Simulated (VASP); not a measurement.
A run of VASP 6.6.1:

File INCAR:

```
PREC = Accurate ; ENCUT = 520
EDIFF = 1E-6 ; ISMEAR = 0
SIGMA = 0.1 ; LREAL = F
LASPH = T ; NELM = 100
ALGO = Normal ; ISIF = 2
LWAVE = F ; LCHARG = T
LDIPOL = T ; IDIPOL = 3
DIPOL = 0.5 0.5 0.500 ; GGA = PS
LELF = T ; LVHAR = T
LVACPOTAV = T ; NBANDS = 51
```

Contents of KPOINTS:

```
Automatic mesh
0
Gamma
  12 12 1
```

POSCAR

```
Hf6C5
1.0
    3.2578677675      0.0000000000      0.0000000000
   -1.6289338838      2.8213962488      0.0000000000
    0.0000000000      0.0000000000     28.3001894664
Hf C
6 5
Direct
    0.3333333333      0.6666666667      0.2699608261
    0.0000000000      0.0000000000      0.3615786112
    0.6666666667      0.3333333333      0.4537068898
    0.3333333333      0.6666666667      0.5462931106
    0.0000000000      0.0000000000      0.6384213889
    0.6666666667      0.3333333333      0.7300391727
    0.6666666667      0.3333333333      0.3098462008
    0.3333333333      0.6666666667      0.4059094682
    0.0000000000      0.0000000000      0.4999999998
    0.6666666667      0.3333333333      0.5940905318
    0.3333333333      0.6666666667      0.6901538002
```

Potentials or basis: VASP PAW PBE potentials, release 64 (Hf_pv, C).

Command:

```console
$ cat potpaw_PBE.64/Hf_pv/POTCAR potpaw_PBE.64/C/POTCAR > POTCAR
$ mpirun -np 1 vasp_std > vasp.out
```

Hardware: 1 thread of Intel Xeon 8481C, on a shared host.

Q: Estimate the wall time of this run.

A: Wall time 10 min on 1 thread of Intel Xeon 8481C, on a shared host, peak memory 0.47 GiB. Counts: scf iterations 64, k points 19.
